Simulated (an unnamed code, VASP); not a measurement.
**Cr2O3 in VASP and in the unnamed code**

```xyz
10
Lattice="2.4755 1.4292 4.5219 -2.4755 1.4292 4.5219 0.0000 -2.8585 4.5219" Properties=species:S:1:pos:R:3 pbc="T T T"
Cr    0.0000    0.0000    4.7162
Cr    0.0000    0.0000    2.0666
Cr    0.0000    0.0000    8.8494
Cr    0.0000    0.0000   11.4990
O    -0.9649    1.4292    7.9133
O    -0.7553   -1.5503    7.9133
O     1.7202    0.1211    7.9133
O     0.9649   -1.4292    5.6523
O     0.7553    1.5503    5.6523
O    -1.7202   -0.1211    5.6523
```

Alike in both runs: task single point; functional PBE; k mesh 4 × 4 × 4; occupations tetrahedron; collinear spin; Hubbard terms Cr d U = 4.0 eV.

```csv
,VASP,unnamed code
version,VASP 6.6.1,unnamed code
potentials or method,"VASP PAW PBE potentials, release 64 (Cr_pv, O)","PAW, plane waves, scalar-relativistic"
plane-wave cutoff (eV),520,420
valence electrons in the cell,84,92
```

VASP gave:

```
gap on the k mesh at the Fermi level (eV)                     : 2.98
pressure (GPa)                                                : 17.8
traceless stress, the component that is largest in VASP (GPa) : -0.36
rms of the force components (eV/Å)                            : 0.212
net moment per atom (μB)                                      : 1.20
size of the moment on the site where the two differ most (μB) : 2.98
```

Q: What did the unnamed code give for the same quantities?

A: gap on the k mesh at the Fermi level (eV): 2.63; pressure (GPa): 13.8; traceless stress, the component that is largest in VASP (GPa): -0.43; rms of the force components (eV/Å): 0.217; net moment per atom (μB): 1.20; size of the moment on the site where the two differ most (μB): 2.48.

Site moments also hang on the region over which each program counts them. The programs project onto different local orbitals, so the same U acts differently, and such runs can settle in different states. Atom by atom the forces differ by 0.048 eV/Å (rms over components). VASP's potentials hold 84 valence electrons a cell and the unnamed code's 92, so a difference there can come from the potentials and not from the codes. The unnamed code's warnings: band table not solved further, stability check not made, tetrahedron derivatives may miss energy slope.

Cost of the runs:

|  | VASP | unnamed code |
| --- | --- | --- |
| wall time | not given | 6.3 s |
| run on | 1 core | 2 threads |
| processor | Intel Xeon Platinum 8488C (Sapphire Rapids) | Intel Xeon Platinum 8488C (Sapphire Rapids) |
| launch command | `mpirun -np 1 vasp_std > vasp.out` | `dft run input.yaml --threads 2 --pin off --max-ram 5120MiB --backend cpu --events-out ev --progress --plain --runs-dir out` |

Each run was timed once on a host shared with other jobs, which can slow it. A run may also have computed things that aren't shown. The unnamed code was a development build.
